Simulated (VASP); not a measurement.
# Cu3AsSe3 (R3m) in VASP: single point with PBE

Aim: the single point of Cu3AsSe3 with PBE.

Everything below comes from runs of VASP 6.6.1. Logs are shortened: lines on timing, memory, paths and dates and some standing lists are left out, and cuts for length are marked.

### Step 1. The cell of the first run

The structure is trigonal, space group R3m (No. 160). Conventional cell: a = 9.040 Å, b = 9.040 Å, c = 6.498 Å, α = 90.00°, β = 90.00°, γ = 120.00°. Within 3.8 Å of Cu (site symmetry m) lie 6 Se at 2.91 to 3.59 Å and 2 As at 3.34 to 3.62 Å and 6 Cu at 3.48 to 3.55 Å. Within 2.7 Å of Se (site symmetry m) lie 1 As at 2.02 Å. As (site symmetry 3m) has 3 Se at 2.02 Å within 2.7 Å.

### Step 2. Single point, PBE

File POSCAR:

```
Cu3AsSe3
1.0
    4.5201850000      2.6097270000      2.1659060000
   -4.5201850000      2.6097270000      2.1659060000
    0.0000000000     -5.2194620000      2.1659060000
Cu Se As
3 3 1
Direct
    0.2052000000      0.2052000000      0.5896000000
    0.5896000000      0.2052000000      0.2052000000
    0.2052000000      0.5896000000      0.2052000000
    0.6532000000      0.6532000000      0.0376000000
    0.0376000000      0.6532000000      0.6532000000
    0.6532000000      0.0376000000      0.6532000000
    0.7450000000      0.7450000000      0.7450000000
```

File INCAR.step1:

```
PREC = Accurate
ENCUT = 520
EDIFF = 1E-6
ISMEAR = -1
SIGMA = 0.0152
LREAL = False
LASPH = True
NELM = 120
ALGO = Normal
ISIF = 2
LWAVE = False
LCHARG = True
LMAXMIX = 4
GGA = PE
NBANDS = 37
GGA_COMPAT = False
NEDOS = 2001
LORBIT = 11
```

File KPOINTS.step1:

```
Automatic mesh
0
Gamma
  5 5 5
```

File INCAR.step2:

```
PREC = Accurate
ENCUT = 520
EDIFF = 1E-6
ISMEAR = -5
SIGMA = 0.0152
LREAL = False
LASPH = True
NELM = 120
ALGO = Normal
ISIF = 2
LWAVE = False
LCHARG = False
LMAXMIX = 4
GGA = PE
LORBIT = 10
NEDOS = 2001
ICHARG = 11
GGA_COMPAT = False
```

File KPOINTS.step2:

```
Automatic mesh
0
Gamma
  8 8 8
```

Potentials or basis: VASP PAW PBE potentials, release 64 (Cu, Se, As).

On the command line:

```console
$ cat potpaw_PBE.64/Cu/POTCAR potpaw_PBE.64/Se/POTCAR potpaw_PBE.64/As/POTCAR > POTCAR
$ cp INCAR.step1 INCAR
$ cp KPOINTS.step1 KPOINTS
$ mpirun -np 1 vasp_std > vasp.out
$ cp INCAR.step2 INCAR
$ cp KPOINTS.step2 KPOINTS
$ mpirun -np 1 vasp_std > vasp.out
```

OUTCAR:

```text
PREC = Accurate
   ENCUT = 520
   EDIFF = 1E-6
   ISMEAR = -5
   LREAL = False
   LASPH = True
   NELM = 120
   ISIF = 2
   GGA = PE
   LORBIT = 10
   ICHARG = 11

 ion  position               nearest neighbor table
   1  0.205  0.205  0.590-
   2  0.590  0.205  0.205-
   3  0.205  0.590  0.205-
   4  0.653  0.653  0.038-   7 2.02
   5  0.038  0.653  0.653-   7 2.02
   6  0.653  0.038  0.653-   7 2.02
   7  0.745  0.745  0.745-   5 2.02   6 2.02   4 2.02

  LATTYP: Found a trigonal (rhomboedric) cell.
 ALAT       =     5.6510116236
 COS(alpha) =    -0.2796469615

  Lattice vectors:

 A1 = (   4.5201850000,   2.6097270000,   2.1659060000)
 A2 = (  -4.5201850000,   2.6097270000,   2.1659060000)
 A3 = (   0.0000000000,  -5.2194620000,   2.1659060000)

Analysis of symmetry for initial positions (statically):
=====================================================================
 Subroutine PRICEL returns:
 Original cell was already a primitive cell.

 Routine SETGRP: Setting up the symmetry group for a
 trigonal (rhombohedral) supercell.

 Subroutine GETGRP returns: Found  6 space group operations
 (whereof  6 operations were pure point group operations)
 out of a pool of 12 trial point group operations.

The static configuration has the point symmetry C_3v.

Analysis of symmetry for dynamics (positions and initial velocities):
=====================================================================
 Subroutine PRICEL returns:
 Original cell was already a primitive cell.

 Routine SETGRP: Setting up the symmetry group for a
 trigonal (rhombohedral) supercell.

 Subroutine GETGRP returns: Found  6 space group operations
 (whereof  6 operations were pure point group operations)
 out of a pool of 12 trial point group operations.

The dynamic configuration has the point symmetry C_3v.

 Subroutine INISYM returns: Found  6 space group operations
 (whereof  6 operations are pure point group operations),
 and found     1 'primitive' translations

----------------------------------------------------------------------------------------

                                     Primitive cell

  volume of cell :     153.3002

  direct lattice vectors                    reciprocal lattice vectors
[... 112 lines left out ...]
   EMIN   =  10.00;   EMAX   =-10.00  energy-range for DOS
   EFERMI =   0.00;   METHOD = LEGACY
   ISMEAR =    -5;   SIGMA  =   0.02  broadening in eV -4-tet -1-fermi 0-gaus
   EFERMI_NEDOS =   21; number of points for ismear=-14 and -15
   IALGO  =     38    algorithm
   IMIX   =      4    mixing-type and parameters
     AMIX     =   0.40;   BMIX     =  1.00
     AMIX_MAG =   1.60;   BMIX_MAG =  1.00
  volume/ion in A,a.u.               =      21.90       147.79
  Fermi-wavevector in a.u.,A,eV,Ry     =   1.170281  2.211510 18.633948  1.369557
  Thomas-Fermi vector in A             =   2.306741
   LORBIT       =     10    0 simple, 1 ext, 2 COOP (PROOUT), +10 PAW based schemes
   GGA     = PE    functional components
   LHFCALC =     F    Hartree Fock is set to
   AEXX    =    0.0000 exact exchange contribution
   IVDW    =     0    specifies the selected vdW correction
   LEPSILON=     F    determine dielectric tensor
   LRPA    =     F    only Hartree local field effects (RPA)
 non-spin polarized calculation
 Fermi weights with tetrahedron method with Bloechl corrections
  energy-cutoff  :      520.00
  volume of cell :      153.30
 maximum number of plane-waves:      4148

 number of electron      56.0000012 magnetization

 Free energy of the ion-electron system (eV)
  ---------------------------------------------------
  ext. energy  EPLUGINS =         0.00000000
  ---------------------------------------------------
  free energy    TOTEN  =       -18.43765349 eV

  energy without entropy =      -18.43765349  energy(sigma->0) =      -18.43765349

 E-fermi :   4.2772     XC(G=0):  -9.6426

 val. band max:        4.2945549603   @ k =  -0.2500  -0.3750   0.1250
 cond. band min:       4.2536167797   @ k =  -0.3750   0.2500   0.1250
 fundamental gap:     -0.0409381807
 Fermi energy:         4.2771908353

 k-point     1 :       0.0000    0.0000    0.0000
  band No.  band energies     occupation
      1     -13.3489      2.00000
      2     -10.0908      2.00000
      3     -10.0908      2.00000
      4      -5.8948      2.00000
      5      -2.6252      2.00000
      6      -2.6252      2.00000
[... 853 lines left out ...]
     32       6.6311      0.00000
     33       7.5381      0.00000

 [... further k-points ...]

------------------------ aborting loop because EDIFF is reached ----------------------------------------

  FORCE on cell =-STRESS in cart. coord.  units (eV):
  Direction    XX          YY          ZZ          XY          YZ          ZX
  --------------------------------------------------------------------------------------
  -------------------------------------------------------------------------------------
  Total       19.4807252     19.4807198     -2.2504931      0.0000000      0.0000028      0.0000000
  in kB      203.5978158    203.5977596    -23.5204528      0.0000000      0.0000290      0.0000000
  external PRESSURE =     127.8917076 kB  Pullay stress =       0.0000000 kB

 VOLUME and BASIS-vectors are now :
 -----------------------------------------------------------------------------
  energy-cutoff  :      520.00
  volume of cell :      153.30
      direct lattice vectors                 reciprocal lattice vectors
     4.520185000  2.609727000  2.165906000     0.110614942  0.063863575  0.153900263
    -4.520185000  2.609727000  2.165906000    -0.110614942  0.063863575  0.153900263
     0.000000000 -5.219462000  2.165906000     0.000000000 -0.127727150  0.153900027

 POSITION                                       TOTAL-FORCE (eV/Angst)
 -----------------------------------------------------------------------------------
      0.00000     -2.00636      2.16591         0.000000      0.353849      0.077547
      1.73756      1.00318      2.16591        -0.306442     -0.176925      0.077547
     -1.73756      1.00318      2.16591         0.306442     -0.176925      0.077547
      0.00000      3.21310      2.91098         0.000000     -7.292808      0.750392
     -2.78263     -1.60655      2.91098         6.315757      3.646403      0.750392
      2.78263     -1.60655      2.91098        -6.315757      3.646403      0.750392
      0.00000     -0.00001      4.84080         0.000000      0.000003     -2.483816
 -----------------------------------------------------------------------------------
    total drift:                               -0.000000      0.000028      0.009804

  FREE ENERGIE OF THE ION-ELECTRON SYSTEM (eV)
  ---------------------------------------------------
  free  energy   TOTEN  =       -18.4376534941 eV

  energy  without entropy=      -18.4376534941  energy(sigma->0) =      -18.43765349

 total charge

# of ion       s       p       d       tot
------------------------------------------
    1        0.281   0.102   9.329   9.712
    2        0.281   0.102   9.329   9.712
    3        0.281   0.102   9.329   9.712
    4        1.499   2.366   0.081   3.946
    5        1.499   2.366   0.081   3.946
    6        1.499   2.366   0.081   3.946
    7        1.224   1.713   0.228   3.165
--------------------------------------------------
tot          6.566   9.118  28.456  44.141
```

OUTCAR.step1:

```text
PREC = Accurate
   ENCUT = 520
   EDIFF = 1E-6
   ISMEAR = -1
   LREAL = False
   LASPH = True
   NELM = 120
   ISIF = 2
   GGA = PE
   LORBIT = 11
[... 997 lines left out ...]
  ---------------------------------------------------
  free  energy   TOTEN  =       -18.4390768584 eV

  energy  without entropy=      -18.4361470535  energy(sigma->0) =      -18.43761196

 total charge

# of ion       s       p       d       tot
------------------------------------------
    1        0.280   0.102   9.327   9.709
    2        0.280   0.102   9.327   9.709
    3        0.280   0.102   9.327   9.709
    4        1.500   2.366   0.081   3.946
    5        1.500   2.366   0.081   3.946
    6        1.500   2.366   0.081   3.946
    7        1.224   1.722   0.229   3.175
--------------------------------------------------
tot          6.564   9.124  28.453  44.141
```

OSZICAR.step1:

```text
N       E                     dE             d eps       ncg     rms          rms(c)
DAV:   1     0.478614519445E+03    0.47861E+03   -0.23272E+04  1406   0.169E+03
DAV:   2     0.404430356089E+02   -0.43817E+03   -0.42321E+03  1406   0.369E+02
DAV:   3    -0.160034321441E+02   -0.56446E+02   -0.54014E+02  1911   0.153E+02
DAV:   4    -0.196714898142E+02   -0.36681E+01   -0.36170E+01  2068   0.378E+01
DAV:   5    -0.197454967998E+02   -0.74007E-01   -0.73958E-01  1943   0.489E+00    0.143E+01
DAV:   6    -0.200155249613E+02   -0.27003E+00   -0.21297E+01  2012   0.746E+01    0.105E+01
DAV:   7    -0.184401045834E+02    0.15754E+01   -0.68659E+00  1748   0.519E+01    0.483E+00
DAV:   8    -0.185119464961E+02   -0.71842E-01   -0.13507E+00  2204   0.143E+01    0.252E+00
DAV:   9    -0.184381120880E+02    0.73834E-01   -0.43188E-01  2031   0.111E+01    0.377E-01
DAV:  10    -0.184390408874E+02   -0.92880E-03   -0.19510E-02  2189   0.153E+00    0.110E-01
DAV:  11    -0.184390968646E+02   -0.55977E-04   -0.13031E-03  2143   0.276E-01    0.635E-02
DAV:  12    -0.184390945362E+02    0.23284E-05   -0.49729E-04  1908   0.373E-01    0.350E-02
DAV:  13    -0.184390761798E+02    0.18356E-04   -0.97576E-05  1916   0.175E-01    0.784E-03
DAV:  14    -0.184390768584E+02   -0.67857E-06   -0.76837E-06  1951   0.234E-02
   1 F= -.18439077E+02 E0= -.18437612E+02  d E =-.292980E-02
```

It took 6.6 min on 1 thread of Intel Xeon 8481C, shared host; peak memory 0.46 GiB.

What came out:

| Property | Result |
| --- | --- |
| Valence electrons inside the program's atomic spheres | Cu 9.71; Se 3.95; As 3.17 |

Levels at points of the mesh, in eV from the Fermi level:
```
           k point  band 25  band 26  band 27  band 28  band 29  band 30  band 31  band 32
(0.00, 0.00, 0.00)    -1.62    -1.56    -1.38    -1.38     0.81     0.81     0.88     2.42
(0.50, 0.00, 0.00)    -1.66    -1.62    -1.03    -0.02     0.45     1.01     1.65     1.97
(0.50, 0.50, 0.00)    -1.63    -1.61    -0.99    -0.97     0.17     0.35     1.17     2.52
(0.50, 0.50, 0.50)    -1.41    -1.41    -0.86    -0.75    -0.08     1.14     1.74     1.74
```
